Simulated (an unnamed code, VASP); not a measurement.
## Ba3Pb2 in VASP and in the unnamed code

```
Ba Pb
1.0
     5.60689    0.00000    0.00000
     0.00000    5.60689    0.00000
     0.00000    0.00000    5.60689
Ba Pb
3 2
Direct
  0.50000 0.00000 0.00000
  0.00000 0.50000 0.00000
  0.00000 0.00000 0.50000
  0.00000 0.00000 0.00000
  0.50000 0.50000 0.50000
```

Alike in both runs: task relaxation of cell and atoms; functional PBE; k mesh 4 × 4 × 4; occupations gaussian, width 0.1 eV; no spin polarisation.

```csv
,VASP,unnamed code
version,VASP 6.6.1,unnamed code
potentials or method,"VASP PAW PBE potentials, release 64 (Ba_sv, Pb_d), cutoff 600 eV","scalar-relativistic, plane waves, PAW"
valence electrons in the cell,58,58
```

|  | VASP | unnamed code | unnamed code less VASP |
| --- | --- | --- | --- |
| gap on the k mesh at the Fermi level, each at its own relaxed structure (eV) | none | none | - |
| relaxed volume (Å³/atom) | 59.14 | 57.11 | -2.024 |
| relaxed cell length with the largest relative difference (Å) | 6.662 | 6.585 | -0.0769 |

A gap of «none» marks a metal or a gap that the smearing closes.

Spin-orbit coupling is off throughout. Noted on VASP's run: the volume moved by over 15 %.

How long it took:

- unnamed code: 40 s of wall time on 1 thread of an Arm Neoverse V1, started by `dft run input.yaml --threads 1 --pin off --max-ram 2048MiB --backend cpu --events-out ev --progress --plain --runs-dir out`.

Each run was timed once on a shared host, so it is rough. The unnamed code's time covers its whole relaxation, of 6 steps. The unnamed code was a development build.
